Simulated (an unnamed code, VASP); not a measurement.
This is a calculation of HgTe for the unnamed code.

input.yaml

```yaml
crystal:
  lattice:
    - [0.0, 3.1370217585, 3.1370217585]
    - [3.1370217585, 0.0, 3.1370217585]
    - [3.1370217585, 3.1370217585, 0.0]
  atoms:
    - { symbol: Hg, position: [0.0, 0.0, 0.0] }
    - { symbol: Te, position: [0.5, 0.5, 0.5] }
hamiltonian:
  xc: pbe0
  pseudopotentials: { kind: paw }
kpoints:
  mp_grid: { grid: [4, 4, 4] }
scf:
  occupations: { method: fermi_dirac, width: 0.05 }
output:
  forces: true
  stress: true
  eigenvalues: true
```

Potentials or basis: unnamed-code PAW.

Command:

```console
$ dft run input.yaml --threads 2 --pin off --max-ram 5632MiB --backend cpu --events-out ev --progress --plain --runs-dir out
```

Q: Set up the same calculation for VASP 6.6.1. Potentials there: VASP PAW PBE potentials, release 64 (Hg, Te).

A: As run (the cutoff follows the program's own potentials):

Contents of POSCAR:

```
HgTe
1.0
    0.0000000000      3.1370217585      3.1370217585
    3.1370217585      0.0000000000      3.1370217585
    3.1370217585      3.1370217585      0.0000000000
Hg Te
1 1
Direct
    0.0000000000      0.0000000000      0.0000000000
    0.5000000000      0.5000000000      0.5000000000
```

File INCAR.step1:

```
  PREC = Accurate
  ENCUT = 450
  EDIFF = 1E-5
  ISMEAR = -1
  SIGMA = 0.05
  LREAL = F
  LASPH = T
  NELM = 300
  ALGO = All
  ISIF = 2
  LWAVE = T
  NBANDS = 16
  GGA = PE
  GGA_COMPAT = F
  ISEARCH = 1
  KPAR = 4
```

File INCAR.step2:

```
  PREC = Accurate
  ENCUT = 450
  EDIFF = 1E-6
  ISMEAR = -1
  SIGMA = 0.05
  LREAL = F
  LASPH = T
  NELM = 300
  ALGO = All
  ISIF = 2
  LWAVE = F
  LCHARG = T
  GGA = PE
  LHFCALC = T
  AEXX = 0.25
  PRECFOCK = Normal
  LVHAR = T
  NBANDS = 16
  ISTART = 1
  GGA_COMPAT = F
  ISEARCH = 1
  KPAR = 4
```

KPOINTS

```
Automatic mesh
0
Gamma
  4 4 4
```

Potentials or basis: VASP PAW PBE potentials, release 64 (Hg, Te).

Run with:

```sh
$ cat potpaw_PBE.64/Hg/POTCAR potpaw_PBE.64/Te/POTCAR > POTCAR
$ cp INCAR.step1 INCAR
$ mpirun -np 4 vasp_std > vasp.out
$ cp INCAR.step2 INCAR
$ mpirun -np 4 vasp_std > vasp.out
```

Both were run:

|  | VASP | unnamed code | unnamed code less VASP |
| --- | --- | --- | --- |
| gap on the k mesh at the Fermi level (eV) | none | none | - |
| pressure (GPa) | -3.3 | -3.2 | +0.13 |

A gap of «none» marks a metal or a gap that the smearing closes. VASP's potentials hold 18 valence electrons a cell and the unnamed code's 36, so a difference there can come from the potentials and not from the codes.

The k mesh is coarse, so the values compare programs but aren't converged. Spin-orbit coupling is off throughout.

Time and hardware:

|  | unnamed code | VASP |
| --- | --- | --- |
| wall time | 6.8 s | not given |
| run on | 2 threads | 4 cores (one MPI rank each) |
| processor | AMD EPYC 9B45 (Zen 5) | Intel Xeon Platinum 8259CL (Skylake/Cascade Lake) |
| launch command | `dft run input.yaml --threads 2 --pin off --max-ram 5632MiB --backend cpu --events-out ev --progress --plain --runs-dir out` | `mpirun -np 4 vasp_std > vasp.out` |

Each time is that of a single run on a shared host, so it is rough. A run may also have computed things that aren't shown. The unnamed code was a development build.
